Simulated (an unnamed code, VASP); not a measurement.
One calculation of Y, two programs

INCAR

```
PREC = Accurate
ENCUT = 520
EDIFF = 1E-8
ISMEAR = -1
SIGMA = 0.05
LREAL = False
LASPH = True
NELM = 80
ALGO = Normal
ISIF = 2
LWAVE = False
LCHARG = False
LEFG = True
NBANDS = 12
```

The input KPOINTS:

```
regular mesh
0
Gamma
  13 13 13
```

The input POSCAR:

```
Y
1.0
    0.0248500000      2.4974250000      2.4974250000
    2.4974250000      0.0248500000      2.4974250000
    2.4974250000      2.4974250000      0.0248500000
Y
1
Direct
    0.0000000000      0.0000000000      0.0000000000
```

Input for the unnamed code:

```yaml
crystal:
  lattice:
    - [0.02485, 2.497425, 2.497425]
    - [2.497425, 0.02485, 2.497425]
    - [2.497425, 2.497425, 0.02485]
  atoms:
    - { symbol: "Y", position: [0.0, 0.0, 0.0] }
kpoints:
  mp_grid: { grid: [13, 13, 13] }
scf:
  occupations: { method: fermi_dirac, width: 0.05 }
hamiltonian:
  xc: lda
  pseudopotentials: { kind: paw }
output:
  forces: true
  stress: true
  eigenvalues: true
  efg: { contact_densities: true }
```

Change from the starting cell: equal xy, yz and zx shear strains of +1 %, PAW files.

Alike in both runs: task electric field gradients; functional LDA; k mesh 13 × 13 × 13; occupations fermi-dirac, width 0.05 eV; no spin polarisation.

```csv
,VASP,unnamed code
version,VASP 6.6.1,unnamed code
potentials or method,"VASP PAW LDA potentials, release 64 (Y_sv)","PAW with the unnamed code's default frozen-core files, scalar-relativistic"
plane-wave cutoff (eV),520,420
valence electrons in the cell,11,11
```

```csv
,VASP,unnamed code,unnamed code less VASP
pressure (GPa),-1.9,-1.7,+0.13
"traceless stress, the component that is largest in VASP (GPa)",-0.34,-0.34,-0.001
size of Vzz on the site where it differs most (V/Å²),6.8,7.0,+0.22
```

LDA's correlation is that of Perdew and Zunger in VASP and of Perdew and Wang (1992) in the unnamed code.

How long it took:

- unnamed code: 4.1 s of wall time on 1 thread of an Arm Neoverse V2, started by `dft run input.yaml --threads 1 --pin off --max-ram 3072MiB --backend cpu --events-out ev --progress --plain --runs-dir out`.

Each run was timed once on a shared host, so it is rough. A time includes anything else that the run computed. The unnamed code was a development build.
